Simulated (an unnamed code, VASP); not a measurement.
## CF4 in VASP and in the unnamed code

```
C F
1.0
     8.99588    0.00000    0.00000
     0.00000    8.99588    0.00000
     0.00000    0.00000    8.99588
C F
8 32
Direct
  0.35280 0.13381 0.52824
  0.34593 0.52246 0.89630
  0.87768 0.53606 0.90597
  0.99769 0.75965 0.38874
  0.67260 0.34182 0.25584
  0.54139 0.81857 0.26560
  0.17020 0.09433 0.94052
  0.71074 0.96461 0.74747
  0.44730 0.19890 0.61966
  0.33858 0.99279 0.56450
  0.22270 0.20042 0.53751
  0.40341 0.14405 0.39071
  0.23968 0.60968 0.94739
  0.41944 0.46399 0.00876
  0.28620 0.41526 0.81537
  0.43760 0.60092 0.81302
  0.92235 0.66031 0.96996
  0.95372 0.42312 0.96133
  0.73416 0.51578 0.93166
  0.90014 0.54439 0.76101
  0.11061 0.82890 0.45163
  0.04744 0.67093 0.28327
  0.92646 0.68072 0.48960
  0.90636 0.85848 0.33044
  0.54723 0.40605 0.29609
  0.71249 0.24408 0.35753
  0.65420 0.27404 0.12743
  0.77742 0.44399 0.24282
  0.55129 0.70338 0.17428
  0.60457 0.78538 0.39379
  0.60964 0.93406 0.20613
  0.39947 0.85055 0.28792
  0.24494 0.18671 0.02672
  0.09159 0.00274 0.02374
  0.08021 0.16990 0.85310
  0.26457 0.01718 0.85842
  0.75039 0.05645 0.85452
  0.56923 0.92924 0.76313
  0.73108 0.02912 0.61701
  0.79282 0.84301 0.75465
```

Alike in both runs: functional LDA; k mesh 1 × 1 × 1; occupations fermi-dirac, width 0.05 eV; no spin polarisation.

The unnamed code relaxed the structure, and its values are those at the end. VASP's run is a single point on that final structure, the one shown.

```csv
,VASP,unnamed code
version,VASP 6.6.1,unnamed code
potentials or method,"VASP PAW LDA potentials, release 64 (C_h, F_h)","scalar-relativistic, plane waves, PAW"
plane-wave cutoff (eV),1010,420
valence electrons in the cell,256,256
```

|  | VASP | unnamed code | unnamed code less VASP |
| --- | --- | --- | --- |
| gap on the k mesh at the Fermi level (eV) | 8.83 | 8.85 | +0.016 |
| rms of the force components (eV/Å) | 0.065 | 0.060 | -0.0048 |

LDA's correlation is that of Perdew and Zunger in VASP and of Perdew and Wang (1992) in the unnamed code. The unnamed code's warnings: xc potential rough in thin density.

Cost of the runs:

|  | VASP | unnamed code |
| --- | --- | --- |
| wall time | not given | 7.6 s |
| run on | 1 core | 2 threads |
| processor | AMD EPYC 7R13 (Zen 3) | AMD EPYC 9R45 (Zen 5) |
| launch command | `mpirun -np 1 vasp_gam > vasp.out` | `dft run input.yaml --threads 2 --pin off --max-ram 5120MiB --backend cpu --events-out ev --progress --plain --runs-dir out` |

Each time is that of a single run on a shared host, so it is rough. The unnamed code's time covers its whole relaxation, of 4 steps. The unnamed code was a development build. These times show the scale of the cost.
